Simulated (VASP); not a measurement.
# PdPtSe4 (P2_1/c) in VASP: single point with PBE

Aim: the single point of PdPtSe4 with PBE.

Program: VASP 6.6.1. These are calculated values, not measurements. Logs are shortened: lines on timing, memory, paths and dates and some standing lists are left out, and cuts for length are marked.

## (1) The cell of the first run

The structure is monoclinic, space group P2_1/c (No. 14). The conventional cell has a = 5.836 Å, b = 5.984 Å, c = 8.245 Å, α = 90.00°, β = 90.00°, γ = 90.00°. Within 3.3 Å of Pd (site symmetry -1) lie 4 Se at 2.48 to 2.49 Å. Within 3.3 Å of Pt (site symmetry -1) lie 4 Se at 2.48 to 2.49 Å. Within 3.2 Å of Se (site symmetry 1) lie 1 Se at 2.42 Å and 1 Pd at 2.48 Å and 1 Pt at 2.49 Å. Se (site symmetry 1) has 1 Se at 2.42 Å and 1 Pt at 2.48 Å and 1 Pd at 2.49 Å within 3.2 Å.

## (2) Single point, PBE

INCAR reads:

```
SYSTEM = PdPtSe4
PREC = Accurate
ENCUT = 500
EDIFF = 1E-6
ISMEAR = 0
SIGMA = 0.1
LREAL = .FALSE.
LASPH = .TRUE.
NELM = 120
ALGO = Normal
ISIF = 2
LWAVE = .FALSE.
LCHARG = .FALSE.
GGA = PE
NBANDS = 56
GGA_COMPAT = .FALSE.
```

KPOINTS reads:

```
Automatic mesh
0
G
  4 4 2
  0 0 0
```

POSCAR reads:

```
PdPtSe4
1.0
    5.8362764100      0.0000000000      0.0000000000
    0.0000000000      5.9842144700      0.0000000000
    0.0000000000      0.0000000000      8.2445365100
Pd Pt Se
2 2 8
Direct
    0.5000000000      0.0000000000      0.5000000000
    0.5000000000      0.5000000000      0.0000000000
    0.0000000000      0.5000000000      0.5000000000
    0.0000000000      0.0000000000      0.0000000000
    0.6105051600      0.1186344500      0.0899474300
    0.1105051600      0.3813655500      0.9100525700
    0.3894948400      0.6186344500      0.4100525700
    0.8894948400      0.8813655500      0.5899474300
    0.1105051600      0.1186344500      0.4100525700
    0.6105051600      0.3813655500      0.5899474300
    0.8894948400      0.6186344500      0.0899474300
    0.3894948400      0.8813655500      0.9100525700
```

Potentials or basis: VASP PAW PBE potentials, release 64 (Pd, Pt, Se).

Run with:

```console
> cat potpaw_PBE.64/Pd/POTCAR potpaw_PBE.64/Pt/POTCAR potpaw_PBE.64/Se/POTCAR > POTCAR
> mpirun -np 1 vasp_std > vasp.out
```

OUTCAR:

```text
SYSTEM = PdPtSe4
   PREC = Accurate
   ENCUT = 500
   EDIFF = 1E-6
   ISMEAR = 0
   LREAL = .FALSE.
   LASPH = .TRUE.
   NELM = 120
   ISIF = 2
   GGA = PE

 ion  position               nearest neighbor table
   1  0.500  0.000  0.500-   7 2.48  10 2.48   9 2.49   8 2.49
   2  0.500  0.500  0.000-   5 2.48  12 2.48  11 2.49   6 2.49
   3  0.000  0.500  0.500-   8 2.48   9 2.48   7 2.49  10 2.49
   4  0.000  0.000  0.000-   6 2.48  11 2.48   5 2.49  12 2.49
   5  0.611  0.119  0.090-  12 2.42   2 2.48   4 2.49
   6  0.111  0.381  0.910-  11 2.42   4 2.48   2 2.49
   7  0.389  0.619  0.410-  10 2.42   1 2.48   3 2.49
   8  0.889  0.881  0.590-   9 2.42   3 2.48   1 2.49
   9  0.111  0.119  0.410-   8 2.42   3 2.48   1 2.49
  10  0.611  0.381  0.590-   7 2.42   1 2.48   3 2.49
  11  0.889  0.619  0.090-   6 2.42   4 2.48   2 2.49
  12  0.389  0.881  0.910-   5 2.42   2 2.48   4 2.49

  LATTYP: Found a simple orthorhombic cell.
 ALAT       =     5.8362764100
 B/A-ratio  =     1.0253480215
 C/A-ratio  =     1.4126364022

  Lattice vectors:

 A1 = (   5.8362764100,   0.0000000000,   0.0000000000)
 A2 = (   0.0000000000,   5.9842144700,   0.0000000000)
 A3 = (   0.0000000000,   0.0000000000,   8.2445365100)

Analysis of symmetry for initial positions (statically):
=====================================================================
 Subroutine PRICEL returns:
 Original cell was already a primitive cell.

 Routine SETGRP: Setting up the symmetry group for a
 simple orthorhombic supercell.

 Subroutine GETGRP returns: Found  4 space group operations
 (whereof  2 operations were pure point group operations)
 out of a pool of  8 trial point group operations.

The static configuration has the point symmetry S_2 .
 The point group associated with its full space group is C_2h.

Analysis of symmetry for dynamics (positions and initial velocities):
=====================================================================
 Subroutine PRICEL returns:
 Original cell was already a primitive cell.

 Routine SETGRP: Setting up the symmetry group for a
 simple orthorhombic supercell.

 Subroutine GETGRP returns: Found  4 space group operations
 (whereof  2 operations were pure point group operations)
 out of a pool of  8 trial point group operations.

The dynamic configuration has the point symmetry S_2 .
 The point group associated with its full space group is C_2h.

 Subroutine INISYM returns: Found  4 space group operations
 (whereof  2 operations are pure point group operations),
 and found     1 'primitive' translations

----------------------------------------------------------------------------------------

                                     Primitive cell

  volume of cell :     287.9448

  direct lattice vectors                    reciprocal lattice vectors
     5.836276410  0.000000000  0.000000000     0.171342125  0.000000000  0.000000000
     0.000000000  5.984214470  0.000000000     0.000000000  0.167106310  0.000000000
     0.000000000  0.000000000  8.244536510     0.000000000  0.000000000  0.121292446

  length of vectors
     5.836276410  5.984214470  8.244536510     0.171342125  0.167106310  0.121292446

  position of ions in fractional coordinates (direct lattice)
     0.500000000  0.000000000  0.500000000
     0.500000000  0.500000000  0.000000000
     0.000000000  0.500000000  0.500000000
     0.000000000  0.000000000  0.000000000
     0.610505160  0.118634450  0.089947430
     0.110505160  0.381365550  0.910052570
     0.389494840  0.618634450  0.410052570
     0.889494840  0.881365550  0.589947430
     0.110505160  0.118634450  0.410052570
     0.610505160  0.381365550  0.589947430
     0.889494840  0.618634450  0.089947430
     0.389494840  0.881365550  0.910052570

  ion indices of the primitive-cell ions
   primitive index   ion index
                 1           1
                 2           2
                 3           3
                 4           4
                 5           5
                 6           6
                 7           7
                 8           8
                 9           9
                10          10
                11          11
                12          12

----------------------------------------------------------------------------------------

 KPOINTS: Automatic mesh

Automatic generation of k-mesh.
 Grid dimensions read from file:
 generate k-points for:    4    4    2

 Generating k-lattice:

  Cartesian coordinates                     Fractional coordinates (reciprocal lattice)
     0.042835531  0.000000000  0.000000000     0.250000000  0.000000000  0.000000000
     0.000000000  0.041776578  0.000000000     0.000000000  0.250000000  0.000000000
     0.000000000  0.000000000  0.060646223     0.000000000  0.000000000  0.500000000

  Length of vectors
     0.042835531  0.041776578  0.060646223

  Shift w.r.t. Gamma in fractional coordinates (k-lattice)
     0.000000000  0.000000000  0.000000000

 Subroutine IBZKPT returns following result:
 ===========================================

 Found     18 irreducible k-points:

 Following reciprocal coordinates:
            Coordinates               Weight
  0.000000  0.000000  0.000000      1.000000
  0.250000  0.000000  0.000000      2.000000
  0.500000  0.000000  0.000000      1.000000
  0.000000  0.250000  0.000000      2.000000
  0.250000  0.250000  0.000000      4.000000
  0.500000  0.250000  0.000000      2.000000
[... 10 lines left out ...]
  0.250000  0.500000  0.500000      2.000000
  0.500000  0.500000  0.500000      1.000000
   k-points           NKPTS =     18   k-points in BZ     NKDIM =     18   number of bands    NBANDS=     56
   number of dos      NEDOS =    301   number of ions     NIONS =     12
   total plane-waves  NPLWV = 138240
   dimension x,y,z NGX =    48 NGY =   48 NGZ =   60
   dimension x,y,z NGXF=    96 NGYF=   96 NGZF=  120
   ions per type =               2   2   8
   NGX,Y,Z   is equivalent  to a cutoff of  13.67, 13.33, 12.10 a.u.
   NGXF,Y,Z  is equivalent  to a cutoff of  27.35, 26.67, 24.20 a.u.
 SYSTEM =  PdPtSe4
   PREC   = accura    normal or accurate (medium, high low for compatibility)
   ISTART =      0    job   : 0-new  1-cont  2-samecut
   ICHARG =      2    charge: 1-file 2-atom 10-const
   ISPIN  =      1    spin polarized calculation?
   LNONCOLLINEAR =      F non collinear calculations
   LSORBIT =      F    spin-orbit coupling
   LASPH  =      T    aspherical Exc in radial PAW
   ENCUT  =  500.0 eV  36.75 Ry    6.06 a.u.  10.64 10.91 15.03*2*pi/ulx,y,z
   NELM   =    120;   NELMIN=  2; NELMDL= -5     # of ELM steps
   EDIFF  = 0.1E-05   stopping-criterion for ELM
   LREAL  =      F    real-space projection
   EDIFFG = 0.1E-04   stopping-criterion for IOM
   NSW    =      0    number of steps for IOM
   IBRION =     -1    ionic relax: 0-MD 1-quasi-New 2-CG
   NFREE  =      0    steps in history (QN), initial steepest desc. (CG)
   ISIF   =      2    stress and relaxation
   ISYM   =      2    0-nonsym 1-usesym 2-fastsym
   POTIM  = 0.5000    time-step for ionic-motion
   TEBEG  =    0.0;   TEEND  =   0.0 temperature during run
   PSTRESS=    0.0 pullay stress
   NELECT =      88.0000    total number of electrons
   NUPDOWN=      -1.0000    fix difference up-down
   EMIN   =  10.00;   EMAX   =-10.00  energy-range for DOS
   EFERMI =   0.00;   METHOD = LEGACY
   ISMEAR =     0;   SIGMA  =   0.10  broadening in eV -4-tet -1-fermi 0-gaus
   EFERMI_NEDOS =   21; number of points for ismear=-14 and -15
   IALGO  =     38    algorithm
   IMIX   =      4    mixing-type and parameters
     AMIX     =   0.40;   BMIX     =  1.00
     AMIX_MAG =   1.60;   BMIX_MAG =  1.00
  volume/ion in A,a.u.               =      24.00       161.93
  Fermi-wavevector in a.u.,A,eV,Ry     =   1.102722  2.083842 16.544622  1.215995
  Thomas-Fermi vector in A             =   2.239169
   LORBIT       =      0    0 simple, 1 ext, 2 COOP (PROOUT), +10 PAW based schemes
   GGA     = PE    functional components
   LHFCALC =     F    Hartree Fock is set to
   AEXX    =    0.0000 exact exchange contribution
   IVDW    =     0    specifies the selected vdW correction
   LEPSILON=     F    determine dielectric tensor
   LRPA    =     F    only Hartree local field effects (RPA)
 non-spin polarized calculation
 Gauss-broadening in eV      SIGMA  =   0.10
  energy-cutoff  :      500.00
  volume of cell :      287.94
 maximum number of plane-waves:      7340
 NGX is ok and might be reduce to    48
   NGX = 21   NGY = 21   NGZ = 31

 number of electron      88.0000009 magnetization

 Free energy of the ion-electron system (eV)
  ---------------------------------------------------
  ext. energy  EPLUGINS =         0.00000000
  ---------------------------------------------------
  free energy    TOTEN  =       -54.02676573 eV

  energy without entropy =      -54.02672498  energy(sigma->0) =      -54.02674536

 E-fermi :   4.5516     XC(G=0):  -9.6507

 val. band max:        4.3274542366   @ k =   0.0000   0.0000   0.0000
 cond. band min:       4.7979146527   @ k =   0.2500   0.5000   0.0000
 fundamental gap:      0.4704604161
 Fermi energy:         4.5516068738

 k-point     1 :       0.0000    0.0000    0.0000
  band No.  band energies     occupation
      1     -11.0731      2.00000
      2     -10.8148      2.00000
      3     -10.1206      2.00000
      4     -10.0910      2.00000
      5      -8.1868      2.00000
      6      -7.9508      2.00000
[... 48 lines left out ...]
     55       8.6709      0.00000
     56       9.1581      0.00000

 k-point     2 :       0.2500    0.0000    0.0000
  band No.  band energies     occupation
      1     -10.9143      2.00000
      2     -10.6814      2.00000
      3     -10.1941      2.00000
      4     -10.1660      2.00000
      5      -8.2097      2.00000
      6      -8.0396      2.00000
[... 937 lines left out ...]
  band No.  band energies     occupation
      1     -10.2890      2.00000
      2     -10.2890      2.00000
      3     -10.2775      2.00000
      4     -10.2775      2.00000
      5      -8.4347      2.00000
      6      -8.4347      2.00000
[... 48 lines left out ...]
     55       8.9447      0.00000
     56       9.0005      0.00000

------------------------ aborting loop because EDIFF is reached ----------------------------------------

  FORCE on cell =-STRESS in cart. coord.  units (eV):
  Direction    XX          YY          ZZ          XY          YZ          ZX
  --------------------------------------------------------------------------------------
  -------------------------------------------------------------------------------------
  Total       -4.0599835     -4.5038066      0.5790355      0.0000000      0.0000000      0.8628943
  in kB      -22.5904873    -25.0600001      3.2218587      0.0000000      0.0000000      4.8013011
  external PRESSURE =     -14.8095429 kB  Pullay stress =       0.0000000 kB

 VOLUME and BASIS-vectors are now :
 -----------------------------------------------------------------------------
  energy-cutoff  :      500.00
  volume of cell :      287.94
      direct lattice vectors                 reciprocal lattice vectors
     5.836276410  0.000000000  0.000000000     0.171342125  0.000000000  0.000000000
     0.000000000  5.984214470  0.000000000     0.000000000  0.167106310  0.000000000
     0.000000000  0.000000000  8.244536510     0.000000000  0.000000000  0.121292446

 POSITION                                       TOTAL-FORCE (eV/Angst)
 -----------------------------------------------------------------------------------
      2.91814      0.00000      4.12227         0.000000      0.000000      0.000000
      2.91814      2.99211      0.00000         0.000000      0.000000      0.000000
      0.00000      2.99211      4.12227         0.000000      0.000000      0.000000
      0.00000      0.00000      0.00000         0.000000      0.000000      0.000000
      3.56308      0.70993      0.74157         0.319376      0.041380     -0.143587
      0.64494      2.28217      7.50296         0.051325     -0.279535      0.106394
      2.27320      3.70204      3.38069        -0.319376      0.041380      0.143587
      5.19134      5.27428      4.86384        -0.051325     -0.279535     -0.106394
      0.64494      0.70993      3.38069         0.051325      0.279535      0.106394
      3.56308      2.28217      4.86384         0.319376     -0.041380     -0.143587
      5.19134      3.70204      0.74157        -0.051325      0.279535     -0.106394
      2.27320      5.27428      7.50296        -0.319376     -0.041380      0.143587
 -----------------------------------------------------------------------------------
    total drift:                                0.000000     -0.000000     -0.000000

  FREE ENERGIE OF THE ION-ELECTRON SYSTEM (eV)
  ---------------------------------------------------
  free  energy   TOTEN  =       -54.0267657317 eV

  energy  without entropy=      -54.0267249791  energy(sigma->0) =      -54.02674536
```

It took 3.3 min on 1 thread of Oxide Virtual Turin-like, shared host; peak memory 0.47 GiB.

What came out:

| Item | Value |
| --- | --- |
| Free energy | -54.0268 eV |
| Pressure | -1.5 GPa |
| Largest force | 0.353 eV/Å |
| Band gap on the k mesh | 0.47 eV (least direct gap 0.88 eV) |

Forces on the atoms (eV/Å):
```
Pd   0.000  0.000  0.000
Pd   0.000  0.000  0.000
Pt   0.000  0.000  0.000
Pt   0.000  0.000  0.000
Se   0.319  0.041 -0.144
Se   0.051 -0.280  0.106
Se  -0.319  0.041  0.144
Se  -0.051 -0.280 -0.106
Se   0.051  0.280  0.106
Se   0.319 -0.041 -0.144
Se  -0.051  0.280 -0.106
Se  -0.319 -0.041  0.144
```

Levels at points of the mesh, in eV from the valence-band top:
| k point | band 42 | band 43 | band 44 | band 45 | band 46 | band 47 |
| --- | --- | --- | --- | --- | --- | --- |
| (0.00, 0.00, 0.00) | -0.94 | -0.93 | 0.00 | 1.08 | 1.30 | 1.36 |
| (0.50, 0.00, 0.00) | -0.67 | -0.34 | -0.33 | 0.76 | 0.94 | 1.11 |
| (0.00, 0.50, 0.00) | -0.61 | -0.46 | -0.46 | 0.94 | 0.94 | 1.25 |
| (0.50, 0.50, 0.00) | -0.77 | -0.69 | -0.69 | 0.48 | 0.48 | 0.95 |
| (0.00, 0.00, 0.50) | -1.23 | -0.98 | -0.98 | 0.91 | 0.91 | 1.30 |
| (0.50, 0.00, 0.50) | -0.96 | -0.72 | -0.72 | 0.64 | 0.64 | 0.98 |
| (0.00, 0.50, 0.50) | -1.12 | -0.94 | -0.94 | 0.65 | 0.65 | 1.05 |
| (0.50, 0.50, 0.50) | -1.49 | -1.44 | -1.44 | 0.62 | 0.62 | 1.12 |

Caveat: spin-orbit coupling is left out, which moves the levels of the heavy elements. A k mesh can miss the band edges.
